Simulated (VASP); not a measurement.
# Mg4Ge3N (P-6m2) in VASP: notebook

Runs on Mg4Ge3N. Level: PBE. Tasks: relaxation of cell and atoms.

Everything below comes from runs of VASP 6.6.1. Logs are shortened: lines on timing, memory, paths and dates and some standing lists are left out, and cuts for length are marked.

## 1. The cell of the first run

The structure is hexagonal, space group P-6m2 (No. 187). The conventional cell has a = 3.739 Å, b = 3.739 Å, c = 10.772 Å, α = 90.00°, β = 90.00°, γ = 120.00°. Within 3.3 Å of Mg (site symmetry 3m) lie 2 Mg at 2.48 to 2.79 Å and 3 N at 2.49 Å and 3 Ge at 2.59 Å. Within 3.4 Å of Mg (site symmetry 3m) lie 6 Ge at 2.55 Å and 2 Mg at 2.71 to 2.79 Å. Within 3.5 Å of Ge (site symmetry -6m2) lie 6 Mg at 2.55 Å and 6 Ge at 3.47 Å. Ge (site symmetry 3m) has 6 Mg at 2.55 to 2.59 Å and 3 N at 3.43 Å and 3 Ge at 3.47 Å within 3.5 Å. Within 3.3 Å of N (site symmetry -6m2) lie 6 Mg at 2.49 Å.

The cell was generated, and may not be a known phase.

## 2. Relaxation of cell and atoms, PBE

File INCAR:

```
SYSTEM = Mg4Ge3N
  PREC = Accurate
  ENCUT = 600
  EDIFF = 1E-7
  ISMEAR = 0
  SIGMA = 0.2
  LREAL = .FALSE.
  LASPH = .TRUE.
  NELM = 100
  ALGO = Normal
  ISIF = 3
  LWAVE = .FALSE.
  LCHARG = .FALSE.
  GGA = PE
  IBRION = 2
  NSW = 36
  EDIFFG = -0.08
```

File KPOINTS:

```
Automatic mesh
0
G
  5 5 2
  0 0 0
```

File POSCAR:

```
Mg4Ge3N
1.0
    3.7394722000      0.0000000000      0.0000000000
   -1.8697361000      3.2384779200      0.0000000000
    0.0000000000      0.0000000000     10.7718797700
Mg Ge N
4 3 1
Direct
    0.0000000000      0.0000000000      0.1150030000
    0.0000000000      0.0000000000      0.6256560100
    0.0000000000      0.0000000000      0.3743439900
    0.0000000000      0.0000000000      0.8849970000
    0.6666666700      0.3333333300      0.5000000000
    0.3333333300      0.6666666700      0.2478890000
    0.3333333300      0.6666666700      0.7521110000
    0.6666666700      0.3333333300      0.0000000000
```

Potentials or basis: VASP PAW PBE potentials, release 64 (Mg, Ge_d, N).

The run is started by

```sh
> cat potpaw_PBE.64/Mg/POTCAR potpaw_PBE.64/Ge_d/POTCAR potpaw_PBE.64/N/POTCAR > POTCAR
> mpirun -np 1 vasp_std > vasp.out
```

OUTCAR:

```text
SYSTEM = Mg4Ge3N
   PREC = Accurate
   ENCUT = 600
   EDIFF = 1E-7
   ISMEAR = 0
   LREAL = .FALSE.
   LASPH = .TRUE.
   NELM = 100
   ISIF = 3
   GGA = PE
   IBRION = 2
   NSW = 36
   EDIFFG = -0.08

 ion  position               nearest neighbor table
   1  0.000  0.000  0.115-   4 2.48   8 2.49   8 2.49   8 2.49   6 2.59   6 2.59   6 2.59   3 2.79

   2  0.000  0.000  0.626-   5 2.55   5 2.55   5 2.55   7 2.55   7 2.55   7 2.55   3 2.71   4 2.79

   3  0.000  0.000  0.374-   5 2.55   5 2.55   5 2.55   6 2.55   6 2.55   6 2.55   2 2.71   1 2.79

   4  0.000  0.000  0.885-   1 2.48   8 2.49   8 2.49   8 2.49   7 2.59   7 2.59   7 2.59   2 2.79

   5  0.667  0.333  0.500-   2 2.55   3 2.55   2 2.55   3 2.55   2 2.55   3 2.55
   6  0.333  0.667  0.248-   3 2.55   3 2.55   3 2.55   1 2.59   1 2.59   1 2.59
   7  0.333  0.667  0.752-   2 2.55   2 2.55   2 2.55   4 2.59   4 2.59   4 2.59
   8  0.667  0.333  0.000-   1 2.49   4 2.49   1 2.49   4 2.49   1 2.49   4 2.49

  LATTYP: Found a hexagonal cell.
 ALAT       =     3.7394722000
 C/A-ratio  =     2.8805882739

  Lattice vectors:

 A1 = (   3.7394722000,   0.0000000000,   0.0000000000)
 A2 = (  -1.8697361000,   3.2384779200,   0.0000000000)
 A3 = (   0.0000000000,   0.0000000000,  10.7718797700)

Analysis of symmetry for initial positions (statically):
=====================================================================
 Subroutine PRICEL returns:
 Original cell was already a primitive cell.

 Routine SETGRP: Setting up the symmetry group for a
 hexagonal supercell.

 Subroutine GETGRP returns: Found 12 space group operations
 (whereof 12 operations were pure point group operations)
 out of a pool of 24 trial point group operations.

The static configuration has the point symmetry D_3h.

Analysis of symmetry for dynamics (positions and initial velocities):
=====================================================================
 Subroutine PRICEL returns:
 Original cell was already a primitive cell.

 Routine SETGRP: Setting up the symmetry group for a
 hexagonal supercell.

 Subroutine GETGRP returns: Found 12 space group operations
 (whereof 12 operations were pure point group operations)
 out of a pool of 24 trial point group operations.

The dynamic configuration has the point symmetry D_3h.

 Subroutine INISYM returns: Found 12 space group operations
 (whereof 12 operations are pure point group operations),
 and found     1 'primitive' translations

[... 86 lines left out ...]
   LNONCOLLINEAR =      F non collinear calculations
   LSORBIT =      F    spin-orbit coupling
   LASPH  =      T    aspherical Exc in radial PAW
   ENCUT  =  600.0 eV  44.10 Ry    6.64 a.u.   7.47  7.47 21.51*2*pi/ulx,y,z
   NELM   =    100;   NELMIN=  2; NELMDL= -5     # of ELM steps
   EDIFF  = 0.1E-06   stopping-criterion for ELM
   LREAL  =      F    real-space projection
   EDIFFG = -.8E-01   stopping-criterion for IOM
   NSW    =     36    number of steps for IOM
   IBRION =      2    ionic relax: 0-MD 1-quasi-New 2-CG
   NFREE  =      1    steps in history (QN), initial steepest desc. (CG)
   ISIF   =      3    stress and relaxation
   ISYM   =      2    0-nonsym 1-usesym 2-fastsym
   POTIM  = 0.5000    time-step for ionic-motion
   TEBEG  =    0.0;   TEEND  =   0.0 temperature during run
   PSTRESS=    0.0 pullay stress
   NELECT =      55.0000    total number of electrons
   NUPDOWN=      -1.0000    fix difference up-down
   EMIN   =  10.00;   EMAX   =-10.00  energy-range for DOS
   EFERMI =   0.00;   METHOD = LEGACY
   ISMEAR =     0;   SIGMA  =   0.20  broadening in eV -4-tet -1-fermi 0-gaus
   EFERMI_NEDOS =   21; number of points for ismear=-14 and -15
   IALGO  =     38    algorithm
   IMIX   =      4    mixing-type and parameters
     AMIX     =   0.40;   BMIX     =  1.00
     AMIX_MAG =   1.60;   BMIX_MAG =  1.00
  volume/ion in A,a.u.               =      16.31       110.04
  Fermi-wavevector in a.u.,A,eV,Ry     =   1.227575  2.319781 20.503179  1.506941
  Thomas-Fermi vector in A             =   2.362533
   LORBIT       =      0    0 simple, 1 ext, 2 COOP (PROOUT), +10 PAW based schemes
   GGA     = PE    functional components
   LHFCALC =     F    Hartree Fock is set to
   AEXX    =    0.0000 exact exchange contribution
   IVDW    =     0    specifies the selected vdW correction
   LEPSILON=     F    determine dielectric tensor
   LRPA    =     F    only Hartree local field effects (RPA)
 conjugate gradient relaxation of ions
 non-spin polarized calculation
 Gauss-broadening in eV      SIGMA  =   0.20
  energy-cutoff  :      600.00
  volume of cell :      130.45
 maximum number of plane-waves:      4378
 NGX is ok and might be reduce to    30

--------------------------------------- Ionic step        1  -------------------------------------------

 number of electron      55.0000023 magnetization

 Free energy of the ion-electron system (eV)
  ---------------------------------------------------
  ext. energy  EPLUGINS =         0.00000000
  ---------------------------------------------------
  free energy    TOTEN  =       -24.02520073 eV

  energy without entropy =      -23.94042201  energy(sigma->0) =      -23.98281137

------------------------ aborting loop because EDIFF is reached ----------------------------------------

  FORCE on cell =-STRESS in cart. coord.  units (eV):
  Direction    XX          YY          ZZ          XY          YZ          ZX
  --------------------------------------------------------------------------------------
  -------------------------------------------------------------------------------------
  Total        8.2600942      8.2600942     17.6993642      0.0000000      0.0000000     -0.0000000
  in kB      101.4501831    101.4501829    217.3829618      0.0000000      0.0000000     -0.0000000
  external PRESSURE =     140.0944426 kB  Pullay stress =       0.0000000 kB
[... 844 lines left out ...]
     32       6.5116      0.00000
     33       6.7452      0.00000

[... ionic steps 4 to 24 ...]

--------------------------------------- Ionic step       25  -------------------------------------------

 number of electron      55.0000001 magnetization

------------------------ aborting loop because EDIFF is reached ----------------------------------------
[... 79 lines left out ...]
--------------------------------------- Ionic step       27  -------------------------------------------

 number of electron      54.9999998 magnetization

 Free energy of the ion-electron system (eV)
  ---------------------------------------------------
  ext. energy  EPLUGINS =         0.00000000
  ---------------------------------------------------
  free energy    TOTEN  =       -28.98119617 eV

  energy without entropy =      -28.89884310  energy(sigma->0) =      -28.94001963

 E-fermi :   4.4079     XC(G=0): -10.1239

 val. band max:        4.3520469171   @ k =   0.4000   0.2000   0.5000
 cond. band min:       4.4132151904   @ k =   0.4000   0.2000   0.0000
 fundamental gap:      0.0611682733
 Fermi energy:         4.4078776075
[... 393 lines left out ...]
  FREE ENERGIE OF THE ION-ELECTRON SYSTEM (eV)
  ---------------------------------------------------
  free  energy   TOTEN  =       -28.9811961654 eV

  energy  without entropy=      -28.8988431009  energy(sigma->0) =      -28.94001963

 reached required accuracy - stopping structural energy minimisation
```

Run time: 26 min. Hardware: 1 thread of Intel Xeon Platinum 8259CL at 2.50GHz (Skylake/Cascade Lake), shared host; peak memory 0.31 GiB.

Results:

- Free energy: -28.9812 eV
- Relaxed volume: 17.22 Å³/atom
- Relaxed cell: a = 3.192 Å, b = 3.192 Å, c = 15.609 Å, α = 90.00°, β = 90.00°, γ = 120.00°
- Space group after relaxing (to 0.1 Å): P-6m2 (No. 187)
- Pressure after relaxing: -0.1 GPa
- Largest force after relaxing: 0.021 eV/Å
- Band gap on the k mesh: zero (an odd number of electrons rules out a gap without spin polarisation)

Forces on the atoms (eV/Å):
```
Mg   0.000  0.000  0.021
Mg   0.000  0.000  0.007
Mg   0.000  0.000 -0.007
Mg   0.000  0.000 -0.021
Ge   0.000  0.000  0.000
Ge   0.000  0.000 -0.011
Ge   0.000  0.000  0.011
N    0.000  0.000  0.000
```

Stress tensor (GPa, compression positive):
```
-0.04  0.00  0.00
 0.00 -0.04  0.00
 0.00  0.00 -0.17
```

Final structure:
```
Mg Ge N
1.0
     3.19197    0.00000    0.00000
    -1.59599    2.76433    0.00000
     0.00000    0.00000   15.60917
Mg Ge N
4 3 1
Direct
  0.00000 0.00000 0.07797
  0.00000 0.00000 0.63823
  0.00000 0.00000 0.36177
  0.00000 0.00000 0.92203
  0.66667 0.33333 0.50000
  0.33333 0.66667 0.22569
  0.33333 0.66667 0.77431
  0.66667 0.33333 0.00000
```

Levels at points of the mesh, in eV from the Fermi level:
```tsv
k point	band 25	band 26	band 27	band 28	band 29	band 30	band 31	band 32
(0.00, 0.00, 0.00)	0.20	0.20	3.64	4.31	5.87	5.87	6.20	6.20
(0.00, 0.00, 0.50)	0.20	1.21	2.18	5.82	5.87	5.87	6.20	6.25
```

Caveat: the k points lie up to 0.45 Å⁻¹ apart in the final cell, too coarse for converged energies and pressures of a metal; a cell axis changed by over 15 % at a fixed basis, so the end point is rough; an odd number of electrons without spin polarisation forces a metal; a magnetic or distorted state may lie lower.

## 3. Relaxation of cell and atoms, PBE

This run uses another cell than the first one, of 17.63 Å³/atom.

File INCAR:

```
PREC     = Accurate       # precision mode
ENCUT    = 600            # plane-wave cutoff, eV
EDIFF    = 1E-6           # SCF threshold, eV
ISMEAR   = 0              # smearing method
SIGMA    = 0.1            # smearing width, eV
LREAL    = False          # projectors in reciprocal space
LASPH    = True           # aspherical terms in the spheres
NELM     = 60             # most SCF steps
ALGO     = Normal         # electronic algorithm
ISIF     = 3              # what is computed and relaxed
LWAVE    = False          # write WAVECAR
LCHARG   = False          # write CHGCAR
GGA      = PE             # functional
IBRION   = 2              # ionic algorithm
NSW      = 100            # ionic steps
EDIFFG   = -0.01          # ionic threshold
```

File KPOINTS:

```
Automatic mesh
0
Gamma
  12 12 2
```

File POSCAR:

```
Mg4Ge3N
1.0
    3.1893112922      0.0000000000      0.0000000000
   -1.5946556461      2.7620245997      0.0000000000
    0.0000000000      0.0000000000     16.0067198939
Mg Ge N
4 3 1
Direct
    0.0000000000      0.0000000000      0.0750899159
    0.0000000000      0.0000000000      0.6353328249
    0.0000000000      0.0000000000      0.3646671751
    0.0000000000      0.0000000000      0.9249100841
    0.6666666667      0.3333333333      0.5000000000
    0.3333333333      0.6666666667      0.2258949585
    0.3333333333      0.6666666667      0.7741050415
    0.6666666667      0.3333333333      0.0000000000
```

Potentials or basis: VASP PAW PBE potentials, release 64 (Mg, Ge_d, N).

The run is started by

```sh
> cat potpaw_PBE.64/Mg/POTCAR potpaw_PBE.64/Ge_d/POTCAR potpaw_PBE.64/N/POTCAR > POTCAR
> mpirun -np 1 vasp_std > vasp.out
```

It took 47 min on 1 thread of Oxide Virtual Turin-like, shared host; peak memory 0.42 GiB.

It converged, with:

```
Free energy                           : -29.3044 eV
Relaxed volume                        : 17.19 Å³/atom
Relaxed cell                          : a = 3.157 Å, b = 3.157 Å, c = 15.941 Å, α = 90.00°, β = 90.00°, γ = 120.00°
Space group after relaxing (to 0.1 Å) : P-6m2 (No. 187)
Energy gained by relaxing             : 4.5 meV/atom
Ionic steps                           : 11
Pressure after relaxing               : 0.0 GPa
Largest force after relaxing          : 0.007 eV/Å
Band gap on the k mesh                : zero (an odd number of electrons rules out a gap without spin polarisation)
```

Forces in eV/Å, atoms in the order of the input:
```
Mg   0.000  0.000  0.007
Mg   0.000  0.000  0.006
Mg   0.000  0.000 -0.006
Mg   0.000  0.000 -0.007
Ge   0.000  0.000  0.000
Ge   0.000  0.000  0.001
Ge   0.000  0.000 -0.001
N    0.000  0.000  0.000
```

The path:
```csv
step,energy change (eV),largest force (eV/Å),pressure (GPa),volume (Å³)
1,0.0000,0.3025,-1.36,141.00
2,-0.0264,0.1973,-0.12,137.96
3,-0.0278,0.1602,0.32,137.00
4,-0.0314,0.0866,0.14,137.31
5,-0.0322,0.0964,-0.02,137.54
6,-0.0336,0.0647,0.00,137.60
7,-0.0339,0.0622,0.01,137.63
8,-0.0350,0.0340,-0.03,137.70
9,-0.0356,0.0157,-0.06,137.79
10,-0.0356,0.0162,-0.08,137.80
11,-0.0356,0.0074,0.02,137.56
```

Final structure:
```cif
data_structure
_symmetry_space_group_name_H-M 'P 1'
_symmetry_Int_Tables_number 1
_cell_length_a 3.1566
_cell_length_b 3.1566
_cell_length_c 15.9412
_cell_angle_alpha 90.000
_cell_angle_beta 90.000
_cell_angle_gamma 120.000
_cell_volume 137.56
loop_
_atom_site_label
_atom_site_type_symbol
_atom_site_fract_x
_atom_site_fract_y
_atom_site_fract_z
_atom_site_occupancy
Mg1 Mg 0.00000 0.00000 0.07582 1
Mg2 Mg 0.00000 0.00000 0.63891 1
Mg3 Mg 0.00000 0.00000 0.36109 1
Mg4 Mg 0.00000 0.00000 0.92418 1
Ge1 Ge 0.66667 0.33333 0.50000 1
Ge2 Ge 0.33333 0.66667 0.22428 1
Ge3 Ge 0.33333 0.66667 0.77572 1
N1 N 0.66667 0.33333 0.00000 1
```

Levels at points of the mesh, in eV from the Fermi level:
```
           k point  band 25  band 26  band 27  band 28  band 29  band 30  band 31  band 32
(0.00, 0.00, 0.00)     0.21     0.21     2.91     3.79     5.98     5.98     6.27     6.27
(0.50, 0.00, 0.00)    -1.62    -1.14    -1.00    -0.63     1.34     1.43     2.72     2.90
(0.00, 0.00, 0.50)     0.21     0.55     1.56     5.44     5.70     5.98     5.98     6.27
(0.50, 0.00, 0.50)    -2.04    -0.98    -0.97    -0.63     1.33     1.47     2.60     2.90
```

Caveat: an odd number of electrons without spin polarisation forces a metal; a magnetic or distorted state may lie lower.

The gap in the log of VASP goes by the Fermi energy; the results here count the filled bands.